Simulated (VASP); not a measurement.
Crystal: Fe.

```
CELL_PARAMETERS angstrom
-1.42750 1.42750 1.42750
1.42750 -1.42750 1.42750
1.42750 1.42750 -1.42750
ATOMIC_POSITIONS crystal
Fe 0.00000 0.00000 0.00000
```

Base run:

| Quantity | Value |
| --- | --- |
| Program | VASP 6.6.1 |
| Functional | PBE |
| Potentials or basis | VASP PAW PBE potentials, release 64 (Fe) |
| Cutoff | 600 eV |
| k mesh | 14 × 14 × 14 |
| Occupations | fermi-dirac, width 0.003 eV |
| Spin | collinear spin, ferromagnetic start |
| Starting moments | [4.0] μB |

Its results: pressure -5.4 GPa; net moment 2.22 μB per cell; site moments Fe +2.22 μB.

Task: The run is repeated on the same cell with these changes: k mesh from 14 × 14 × 14 to 7 × 7 × 7; occupations from fermi-dirac, width 0.003 eV to fermi-dirac, width 0.1 eV. What comes out?

Result: Pressure -3.6 GPa; net moment 2.29 μB per cell; site moments Fe +2.29 μB.

Caveats: some runs use coarse meshes; the cell stands under tension (at least some runs).

Of two timed runs behind this (PBE single point), the shorter took 15 s of wall time and the longer 30 s, on one MPI rank of Intel Xeon (Emerald Rapids) or Intel Xeon 8481C. Launch command: `mpirun -np 1 vasp_std > vasp.out`. The hosts were shared, so the times are rough.
